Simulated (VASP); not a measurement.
**GaP: single point with PBE+D3(BJ)**

System: GaP, a slab with vacuum.

```
Ga P
1.0
     3.88121    0.00000    0.00000
    -1.94060    3.36122    0.00000
     0.00000    0.00000   18.29361
Ga P
2 2
Direct
  0.33333 0.66667 0.26768
  0.22222 0.77778 0.50147
  0.66667 0.33333 0.24599
  0.55556 0.44444 0.47977
```

This cell differs from its parent crystal: layers slid over each other.

```yaml
Program: VASP 6.6.1
Task: single point
Functional: PBE
Dispersion: D3(BJ)
Potentials_or_basis: VASP PAW PBE potentials, release 64 (Ga_d, P)
Cutoff: 400 eV
k_mesh: 9 × 9 × 1
Occupations: gaussian, width 0.05 eV
Spin: no spin polarisation
Dipole_correction: yes
Further_INCAR_settings: ALGO = Normal; EDIFF = 1e-06; NBANDS = 26; NELMDL = -8
```

```
Largest force              : 0.090 eV/Å
Band gap on the k mesh     : 0.88 eV (least direct gap 1.13 eV)
Dispersion energy per atom : -0.171 eV
```

Forces on the atoms (eV/Å):
```
Ga   0.000  0.000  0.051
Ga   0.019 -0.011  0.006
P    0.050 -0.029 -0.016
P   -0.070  0.040 -0.041
```

Levels at points of the mesh, in eV from the valence-band top:
```csv
k point,band 16,band 17,band 18,band 19,band 20,band 21
"(0.00, 0.00, 0.00)",-1.31,-0.49,-0.49,0.88,1.72,2.95
```

Wall time 3.1 min on 1 thread of AMD EPYC 7R43 64-Core Processor (Zen 3), with other jobs on the host, peak memory 0.3 GiB.

Caveat: the cell differs from its parent crystal (layers slid over each other).
